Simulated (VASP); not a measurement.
Write the native input for VASP 6.6.1 that does the following.

```yaml
Task: single point
Functional: r2SCAN
Potentials_or_basis: VASP PAW PBE potentials, release 64 (Fe)
Cutoff: 520 eV
k_mesh: 7 × 7 × 7
Occupations: fermi-dirac, width 0.1 eV
Spin: no spin polarisation
Dipole_correction: no
Further_INCAR_settings: ALGO = Normal; EDIFF = 1e-07; NBANDS = 10
```

Crystal: Fe.

```
Fe
1.0
     2.23918    0.00000    0.00000
     0.00000    2.23918    0.00000
     0.00000    0.00000    2.23918
Fe
1
Direct
  0.00000 0.00000 0.00000
```

One way to write it, as run:

POSCAR

```
Fe
1.0
    2.2391755303      0.0000000000      0.0000000000
    0.0000000000      2.2391755303      0.0000000000
    0.0000000000      0.0000000000      2.2391755303
Fe
1
Direct
    0.0000000000      0.0000000000      0.0000000000
```

INCAR.step1

```
ALGO     = Normal         # electronic algorithm
EDIFF    = 1E-4           # SCF threshold, eV
ENCUT    = 520            # plane-wave cutoff, eV
GGA      = PE             # functional
ISMEAR   = -1             # smearing method
LASPH    = True           # aspherical terms in the spheres
LCHARG   = False          # write CHGCAR
LREAL    = False          # projectors in reciprocal space
LWAVE    = True           # write WAVECAR
NBANDS   = 10             # bands
NELM     = 100            # most SCF steps
PREC     = Accurate       # precision mode
SIGMA    = 0.1            # smearing width, eV
```

INCAR.step2

```
ALGO     = Normal         # electronic algorithm
EDIFF    = 1E-7           # SCF threshold, eV
ENCUT    = 520            # plane-wave cutoff, eV
ISIF     = 2              # what is computed and relaxed
ISMEAR   = -1             # smearing method
ISTART   = 1            
LASPH    = True           # aspherical terms in the spheres
LCHARG   = True           # write CHGCAR
LELF     = True           # ELF
LMIXTAU  = True         
LREAL    = False          # projectors in reciprocal space
LVHAR    = True         
LWAVE    = False          # write WAVECAR
METAGGA  = R2SCAN         # meta-GGA
NBANDS   = 10             # bands
NELM     = 100            # most SCF steps
PREC     = Accurate       # precision mode
SIGMA    = 0.1            # smearing width, eV
```

KPOINTS

```
k-points
0
Gamma
  7 7 7
```

Potentials or basis: VASP PAW PBE potentials, release 64 (Fe).

Launch:

```bash
$ cat potpaw_PBE.64/Fe/POTCAR > POTCAR
$ cp INCAR.step1 INCAR
$ mpirun -np 1 vasp_std > vasp.out
$ cp INCAR.step2 INCAR
$ mpirun -np 1 vasp_std > vasp.out
```

Results of the run:

The pressure is 1.5 GPa and the band gap on the k mesh is zero (band 4 reaches 7.84 eV, above the bottom of band 5 at 5.48 eV).

Caveat: the k points lie up to 0.40 Å⁻¹ apart; the PAW data sets were made with another functional, which shifts forces and pressure a little; the run has no spin polarisation.

Wall time 30 s on 1 thread of AMD EPYC 7R13, on a shared host, peak memory 0.09 GiB.
